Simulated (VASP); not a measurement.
Write the native input for VASP 6.6.1 that does the following.

| Quantity | Value |
| --- | --- |
| Task | single point |
| Functional | PBEsol |
| Potentials or basis | VASP PAW PBE potentials, release 64 (Hf_pv, Si, N) |
| Cutoff | 600 eV |
| k mesh | 8 × 4 × 4 |
| Occupations | fermi-dirac, width 0.03 eV |
| Spin | no spin polarisation |
| Dipole correction | no |
| Further INCAR settings | ALGO = Normal; EDIFF = 1e-06; NBANDS = 28 |

The structure of HfSi2N4 lies in POSCAR:

```
HfSi2N4
1.0
    2.9208105462      0.0876438681      0.0559338036
   -0.1428521345      4.7045082506      0.0843905740
   -0.0506120837     -1.4786372803      4.9531265536
Hf Si N
1 2 4
Direct
    0.5000000000      0.0000000000      0.5000000000
    0.0000000000      0.0000000000      0.0000000000
    0.5000000000      0.5000000000      0.0000000000
    0.4999730491      0.7709900706      0.8087665546
   -0.0000057949      0.2599519328      0.7814195206
    1.0000057949      0.7400480672      0.2185804794
    0.5000269509      0.2290099294      0.1912334454
```

These files were run (other wordings do the same):

INCAR

```
  PREC = Accurate
  ENCUT = 600
  EDIFF = 1E-6
  ISMEAR = -1
  SIGMA = 0.03
  LREAL = F
  LASPH = T
  NELM = 120
  ALGO = Normal
  ISIF = 2
  LWAVE = F
  LCHARG = F
  GGA = PS
  NBANDS = 28
  GGA_COMPAT = F
```

KPOINTS

```
regular mesh
0
Gamma
  8 4 4
```

Potentials or basis: VASP PAW PBE potentials, release 64 (Hf_pv, Si, N).

The run is started by

```sh
$ cat potpaw_PBE.64/Hf_pv/POTCAR potpaw_PBE.64/Si/POTCAR potpaw_PBE.64/N/POTCAR > POTCAR
$ mpirun -np 1 vasp_std > vasp.out
```

It gave:

```json
{"Pressure": "-0.9 GPa", "Largest force": "0.114 eV/Å", "Band gap on the k mesh": "zero (bands 19 and 20 overlap by 0.19 eV)"}
```

Caveat: the PAW data sets were made with another functional, which shifts forces and pressure a little; spin-orbit coupling is left out, which moves the levels of the heavy elements.

Run time: 2.2 min on 1 thread of Oxide Virtual Turin-like Processor, on a shared host, peak memory 0.26 GiB.
